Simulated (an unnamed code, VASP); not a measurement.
## One calculation of AlO, two programs

```xyz
4
Lattice="2.9396 0.0000 0.0000 -1.4698 2.5458 0.0000 0.0000 0.0000 9.8032" Properties=species:S:1:pos:R:3 pbc="T T T"
Al    1.4698    0.8486    4.6517
Al    0.0000    1.6972    9.5533
O     1.4698    0.8486    8.8767
O     0.0000    1.6972    3.9751
```

Alike in both runs: task relaxation of cell and atoms; functional PBE; k mesh 18 × 18 × 6; occupations gaussian, width 0.1 eV; no spin polarisation.

|  | VASP | unnamed code |
| --- | --- | --- |
| version | VASP 6.6.1 | unnamed code |
| potentials or method | VASP PAW PBE potentials, release 64 (Al, O) | scalar-relativistic, plane waves, PAW |
| plane-wave cutoff (eV) | 600 | 420 |
| valence electrons in the cell | 18 | 18 |

VASP gave:

- gap on the k mesh at the Fermi level, each at its own relaxed structure (eV): none
- relaxed volume (Å³/atom): 19.57
- relaxed length of the cell vector where the two differ most in proportion (Å): 10.475

Question: What did the unnamed code give for the same quantities?

Answer: gap on the k mesh at the Fermi level, each at its own relaxed structure (eV): none; relaxed volume (Å³/atom): 19.94; relaxed length of the cell vector where the two differ most in proportion (Å): 10.677.

A gap of «none» marks a metal or a gap that the smearing closes.

Run times:

- unnamed code: 144 s of wall time on 1 thread of an Intel Xeon Platinum 8488C (Sapphire Rapids), started by `dft run input.yaml --threads 1 --pin off --max-ram 2560MiB --backend cpu --events-out ev --progress --plain --runs-dir out`.

Each time is that of a single run on a host shared with other jobs, which can slow it. The unnamed code's time covers its whole relaxation, of 14 steps. The unnamed code was a development build.
